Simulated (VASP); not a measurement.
# Te (P3_121) in VASP: single point with PBE

Aim: the single point of Te with PBE.

Program: VASP 6.6.1. These are calculated values, not measurements. Logs are shortened: lines on timing, memory, paths and dates and some standing lists are left out, and cuts for length are marked.

### Step 1. The cell of the first run

Symmetry: P3_121, No. 152, trigonal system. Conventional cell: a = 4.520 Å, b = 4.520 Å, c = 5.955 Å, α = 90.00°, β = 90.00°, γ = 120.00°. Within 3.8 Å of Te (site symmetry 2) lie 6 Te at 2.89 to 3.51 Å.

### Step 2. Single point, PBE

INCAR reads:

```
ALGO = Normal
EDIFF = 1E-6
ENCUT = 500
GGA = PE
GGA_COMPAT = False
ISIF = 2
ISMEAR = 0
LASPH = True
LCHARG = True
LELF = True
LREAL = False
LVHAR = True
LWAVE = False
NBANDS = 16
NELM = 120
PREC = Accurate
SIGMA = 0.01
```

KPOINTS reads:

```
k-points
0
Gamma
  9 9 6
```

POSCAR reads:

```
Te
1.0
    4.5201529088      0.0000000000      0.0000000000
   -2.2600764544      3.9145672480      0.0000000000
    0.0000000000      0.0000000000      5.9549510068
Te
3
Direct
    0.2681696186      0.0000000000      0.3333333333
    0.0000000000      0.2681696186      0.6666666667
    0.7318303814      0.7318303814      0.0000000000
```

Potentials or basis: VASP PAW PBE potentials, release 64 (Te).

On the command line:

```console
$ cat potpaw_PBE.64/Te/POTCAR > POTCAR
$ mpirun -np 1 vasp_std > vasp.out
```

OUTCAR:

```text
EDIFF = 1E-6
   ENCUT = 500
   GGA = PE
   ISIF = 2
   ISMEAR = 0
   LASPH = True
   LREAL = False
   NELM = 120
   PREC = Accurate

 ion  position               nearest neighbor table
   1  0.268  0.000  0.333-   3 2.89   2 2.89   3 3.51   3 3.51   2 3.51   2 3.51
   2  0.000  0.268  0.667-   3 2.89   1 2.89   3 3.51   3 3.51   1 3.51   1 3.51
   3  0.732  0.732  0.000-   2 2.89   1 2.89   1 3.51   2 3.51   2 3.51   1 3.51

  LATTYP: Found a hexagonal cell.
 ALAT       =     4.5201529088
 C/A-ratio  =     1.3174224693

  Lattice vectors:

 A1 = (   4.5201529088,   0.0000000000,   0.0000000000)
 A2 = (  -2.2600764544,   3.9145672480,   0.0000000000)
 A3 = (   0.0000000000,   0.0000000000,   5.9549510068)

Analysis of symmetry for initial positions (statically):
=====================================================================
 Subroutine PRICEL returns:
 Original cell was already a primitive cell.

 Routine SETGRP: Setting up the symmetry group for a
 hexagonal supercell.

 Subroutine GETGRP returns: Found  6 space group operations
 (whereof  2 operations were pure point group operations)
 out of a pool of 24 trial point group operations.

The static configuration has the point symmetry C_2 .
 The point group associated with its full space group is D_3 .

Analysis of symmetry for dynamics (positions and initial velocities):
=====================================================================
 Subroutine PRICEL returns:
 Original cell was already a primitive cell.

 Routine SETGRP: Setting up the symmetry group for a
 hexagonal supercell.

 Subroutine GETGRP returns: Found  6 space group operations
 (whereof  2 operations were pure point group operations)
 out of a pool of 24 trial point group operations.

The dynamic configuration has the point symmetry C_2 .
 The point group associated with its full space group is D_3 .

 Subroutine INISYM returns: Found  6 space group operations
 (whereof  2 operations are pure point group operations),
 and found     1 'primitive' translations

----------------------------------------------------------------------------------------

                                     Primitive cell

  volume of cell :     105.3695

  direct lattice vectors                    reciprocal lattice vectors
     4.520152909  0.000000000  0.000000000     0.221231454  0.127728039  0.000000000
    -2.260076454  3.914567248  0.000000000     0.000000000  0.255456079  0.000000000
     0.000000000  0.000000000  5.954951007     0.000000000  0.000000000  0.167927494

  length of vectors
     4.520152909  4.520152909  5.954951007     0.255456079  0.255456079  0.167927494

  position of ions in fractional coordinates (direct lattice)
     0.268169619  0.000000000  0.333333333
     0.000000000  0.268169619  0.666666667
     0.731830381  0.731830381  0.000000000

  ion indices of the primitive-cell ions
   primitive index   ion index
                 1           1
                 2           2
                 3           3

----------------------------------------------------------------------------------------

 KPOINTS: k-points

Automatic generation of k-mesh.
 Grid dimensions read from file:
 generate k-points for:    9    9    6

 Generating k-lattice:

  Cartesian coordinates                     Fractional coordinates (reciprocal lattice)
     0.024581273  0.014192004  0.000000000     0.111111111  0.000000000  0.000000000
     0.000000000  0.028384009  0.000000000     0.000000000  0.111111111  0.000000000
     0.000000000  0.000000000  0.027987916     0.000000000  0.000000000  0.166666667

  Length of vectors
     0.028384009  0.028384009  0.027987916

  Shift w.r.t. Gamma in fractional coordinates (k-lattice)
     0.000000000  0.000000000  0.000000000

 Subroutine IBZKPT returns following result:
 ===========================================

 Found     62 irreducible k-points:

 Following reciprocal coordinates:
            Coordinates               Weight
  0.000000  0.000000  0.000000      1.000000
  0.111111 -0.000000  0.000000      6.000000
  0.222222  0.000000  0.000000      6.000000
  0.333333  0.000000  0.000000      6.000000
  0.444444  0.000000  0.000000      6.000000
  0.111111  0.111111  0.000000      6.000000
[... 16 lines left out ...]
  0.222222  0.111111  0.166667     12.000000
 -0.111111  0.333333  0.166667     12.000000
 [... further k-points ...]
   k-points           NKPTS =     62   k-points in BZ     NKDIM =     62   number of bands    NBANDS=     16
   number of dos      NEDOS =    301   number of ions     NIONS =      3
   total plane-waves  NPLWV =  62208
   dimension x,y,z NGX =    36 NGY =   36 NGZ =   48
   dimension x,y,z NGXF=    72 NGYF=   72 NGZF=   96
   ions per type =               3
   NGX,Y,Z   is equivalent  to a cutoff of  13.24, 13.24, 13.40 a.u.
   NGXF,Y,Z  is equivalent  to a cutoff of  26.48, 26.48, 26.80 a.u.
 SYSTEM =  unknown system
   PREC   = accura    normal or accurate (medium, high low for compatibility)
   ISTART =      0    job   : 0-new  1-cont  2-samecut
   ICHARG =      2    charge: 1-file 2-atom 10-const
   ISPIN  =      1    spin polarized calculation?
   LNONCOLLINEAR =      F non collinear calculations
   LSORBIT =      F    spin-orbit coupling
   LASPH  =      T    aspherical Exc in radial PAW
   ENCUT  =  500.0 eV  36.75 Ry    6.06 a.u.   8.24  8.24 10.86*2*pi/ulx,y,z
   NELM   =    120;   NELMIN=  2; NELMDL= -5     # of ELM steps
   EDIFF  = 0.1E-05   stopping-criterion for ELM
   LREAL  =      F    real-space projection
   EDIFFG = 0.1E-04   stopping-criterion for IOM
   NSW    =      0    number of steps for IOM
   IBRION =     -1    ionic relax: 0-MD 1-quasi-New 2-CG
   NFREE  =      0    steps in history (QN), initial steepest desc. (CG)
   ISIF   =      2    stress and relaxation
   ISYM   =      2    0-nonsym 1-usesym 2-fastsym
   POTIM  = 0.5000    time-step for ionic-motion
   TEBEG  =    0.0;   TEEND  =   0.0 temperature during run
   PSTRESS=    0.0 pullay stress
   NELECT =      18.0000    total number of electrons
   NUPDOWN=      -1.0000    fix difference up-down
   EMIN   =  10.00;   EMAX   =-10.00  energy-range for DOS
   EFERMI =   0.00;   METHOD = LEGACY
   ISMEAR =     0;   SIGMA  =   0.01  broadening in eV -4-tet -1-fermi 0-gaus
   EFERMI_NEDOS =   21; number of points for ismear=-14 and -15
   IALGO  =     38    algorithm
   IMIX   =      4    mixing-type and parameters
     AMIX     =   0.40;   BMIX     =  1.00
     AMIX_MAG =   1.60;   BMIX_MAG =  1.00
  volume/ion in A,a.u.               =      35.12       237.02
  Fermi-wavevector in a.u.,A,eV,Ry     =   0.908366  1.716562 11.226547  0.825128
  Thomas-Fermi vector in A             =   2.032283
   LORBIT       =      0    0 simple, 1 ext, 2 COOP (PROOUT), +10 PAW based schemes
   GGA     = PE    functional components
   LHFCALC =     F    Hartree Fock is set to
   AEXX    =    0.0000 exact exchange contribution
   IVDW    =     0    specifies the selected vdW correction
   LEPSILON=     F    determine dielectric tensor
   LRPA    =     F    only Hartree local field effects (RPA)
 non-spin polarized calculation
 Gauss-broadening in eV      SIGMA  =   0.01
  energy-cutoff  :      500.00
  volume of cell :      105.37
 maximum number of plane-waves:      2691
 NGX is ok and might be reduce to    36

 number of electron      17.9999999 magnetization

 Free energy of the ion-electron system (eV)
  ---------------------------------------------------
  ext. energy  EPLUGINS =         0.00000000
  ---------------------------------------------------
  free energy    TOTEN  =        -9.43143831 eV

  energy without entropy =       -9.43143831  energy(sigma->0) =       -9.43143831

 E-fermi :   5.6075     XC(G=0):  -8.9180

 val. band max:        5.5110123411   @ k =   0.3333   0.3333   0.5000
 cond. band min:       5.7276862200   @ k =   0.3333   0.3333   0.5000
 fundamental gap:      0.2166738789
 Fermi energy:         5.6075409165

 k-point     1 :       0.0000    0.0000    0.0000
  band No.  band energies     occupation
      1      -7.8539      2.00000
      2      -4.6880      2.00000
      3      -4.6880      2.00000
      4       2.5422      2.00000
      5       2.8027      2.00000
      6       2.8027      2.00000
[... 8 lines left out ...]
     15      11.4077      0.00000
     16      11.8384      0.00000

 k-point     2 :       0.1111   -0.0000    0.0000
  band No.  band energies     occupation
      1      -7.7754      2.00000
      2      -4.7164      2.00000
      3      -4.6704      2.00000
      4       1.9622      2.00000
      5       2.4176      2.00000
      6       2.6590      2.00000
[... 8 lines left out ...]
     15      11.6049      0.00000
     16      11.8775      0.00000

 k-point     3 :       0.2222    0.0000    0.0000
  band No.  band energies     occupation
      1      -7.5514      2.00000
      2      -4.8344      2.00000
      3      -4.6217      2.00000
      4       1.2407      2.00000
      5       1.8933      2.00000
      6       2.3282      2.00000
[... 8 lines left out ...]
     15      11.8453      0.00000
     16      12.4569      0.00000

 k-point     4 :       0.3333    0.0000    0.0000
  band No.  band energies     occupation
      1      -7.2265      2.00000
      2      -5.0802      2.00000
      3      -4.5601      2.00000
      4       0.8997      2.00000
      5       1.4847      2.00000
      6       2.0526      2.00000
[... 8 lines left out ...]
     15      12.5632      0.00000
     16      13.3726      0.00000
[... 324 lines left out ...]
 k-point    22 :       0.1111    0.1111    0.1667
  band No.  band energies     occupation
      1      -7.5305      2.00000
      2      -5.4881      2.00000
      3      -3.9800      2.00000
      4       1.5476      2.00000
      5       1.8184      2.00000
      6       2.6854      2.00000
[... 8 lines left out ...]
     15      11.7724      0.00000
     16      11.9992      0.00000

 k-point    23 :       0.2222    0.1111    0.1667
  band No.  band energies     occupation
      1      -7.2629      2.00000
      2      -5.3942      2.00000
      3      -4.2684      2.00000
      4       1.1813      2.00000
      5       1.5816      2.00000
      6       2.5361      2.00000
[... 8 lines left out ...]
     15      12.2000      0.00000
     16      12.4984      0.00000

 k-point    24 :      -0.1111    0.3333    0.1667
  band No.  band energies     occupation
      1      -7.2550      2.00000
      2      -5.4682      2.00000
      3      -4.1529      2.00000
      4       0.9075      2.00000
      5       1.4348      2.00000
      6       2.3206      2.00000
[... 8 lines left out ...]
     15      12.6304      0.00000
     16      13.1494      0.00000

 [... further k-points ...]

------------------------ aborting loop because EDIFF is reached ----------------------------------------

  FORCE on cell =-STRESS in cart. coord.  units (eV):
  Direction    XX          YY          ZZ          XY          YZ          ZX
  --------------------------------------------------------------------------------------
  -------------------------------------------------------------------------------------
  Total        0.0020091      0.0020091      0.0033968     -0.0000000      0.0000000      0.0000000
  in kB        0.0305489      0.0305489      0.0516488     -0.0000000      0.0000000      0.0000000
  external PRESSURE =       0.0375822 kB  Pullay stress =       0.0000000 kB

 VOLUME and BASIS-vectors are now :
 -----------------------------------------------------------------------------
  energy-cutoff  :      500.00
  volume of cell :      105.37
      direct lattice vectors                 reciprocal lattice vectors
     4.520152909  0.000000000  0.000000000     0.221231454  0.127728039  0.000000000
    -2.260076454  3.914567248  0.000000000     0.000000000  0.255456079  0.000000000
     0.000000000  0.000000000  5.954951007     0.000000000  0.000000000  0.167927494

 POSITION                                       TOTAL-FORCE (eV/Angst)
 -----------------------------------------------------------------------------------
      1.21217      0.00000      1.98498         0.008229     -0.000000      0.000000
     -0.60608      1.04977      3.96997        -0.004114      0.007126     -0.000000
      1.65399      2.86480      0.00000        -0.004114     -0.007126      0.000000
 -----------------------------------------------------------------------------------
    total drift:                                0.000000     -0.000000      0.000000

  FREE ENERGIE OF THE ION-ELECTRON SYSTEM (eV)
  ---------------------------------------------------
  free  energy   TOTEN  =        -9.4314383099 eV

  energy  without entropy=       -9.4314383099  energy(sigma->0) =       -9.43143831
```

Run time: 87 s. Hardware: 1 thread of Intel Xeon 8481C, shared host; peak memory 0.27 GiB.

Results:

```
Free energy            : -9.4314 eV
Pressure               : 0.0 GPa
Largest force          : 0.008 eV/Å
Band gap on the k mesh : 0.22 eV
```

Forces on the atoms (eV/Å):
```
Te   0.008  0.000  0.000
Te  -0.004  0.007  0.000
Te  -0.004 -0.007  0.000
```

Caveat: spin-orbit coupling is left out, which moves the levels of the heavy elements. A k mesh can miss the band edges.
